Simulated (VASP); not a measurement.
Wanted: the native input for a VASP 6.6.1 run.

| Property | Result |
| --- | --- |
| Task | single point |
| Functional | PBE |
| Potentials or basis | VASP PAW PBE potentials, release 64 (Pb_d, O, S) |
| Cutoff | 520 eV |
| k mesh | 12 × 12 × 1 |
| Occupations | fermi-dirac, width 0.02 eV |
| Spin | no spin polarisation |
| Dipole correction | yes |
| Further INCAR settings | ALGO = Normal; EDIFF = 1e-07; NBANDS = 20 |

The structure of PbSO lies in POSCAR:

```
PbSO
1.0
    3.4797493297      0.0000000000      0.0000000000
   -1.7398746649      3.0135513183      0.0000000000
    0.0000000000      0.0000000000     29.7806836792
Pb O S
1 1 1
Direct
    0.3333333333      0.6666666667      0.3100114817
    0.6666666667      0.3333333333      0.3469553807
    0.6666666667      0.3333333333      0.2496610811
```

These files were run (other wordings do the same):

INCAR

```
PREC = Accurate
ENCUT = 520
EDIFF = 1E-7
ISMEAR = -1
SIGMA = 0.02
LREAL = F
LASPH = T
NELM = 60
ALGO = Normal
ISIF = 2
LWAVE = F
LCHARG = T
LDIPOL = T
IDIPOL = 3
DIPOL = 0.5 0.5 0.302
GGA = PE
LELF = T
LVHAR = T
LVACPOTAV = T
NBANDS = 20
```

KPOINTS

```
Automatic mesh
0
Gamma
  12 12 1
```

Potentials or basis: VASP PAW PBE potentials, release 64 (Pb_d, O, S).

Launch:

```sh
$ cat potpaw_PBE.64/Pb_d/POTCAR potpaw_PBE.64/O/POTCAR potpaw_PBE.64/S/POTCAR > POTCAR
$ mpirun -np 1 vasp_std > vasp.out
```

It gave:

The largest force is 0.386 eV/Å, the band gap on the k mesh is zero (band 13 reaches -4.21 eV, above the bottom of band 14 at -4.29 eV) and the work function of the upper face is 6.73 eV. The work function of the lower face is 6.13 eV.

Caveat: spin-orbit coupling is left out, which moves the levels of the heavy elements.

It took 3.6 min on 1 thread of Intel(R) Xeon(R) Platinum 8259CL CPU @ 2.50GHz (Skylake/Cascade Lake), on a shared host, peak memory 0.48 GiB.
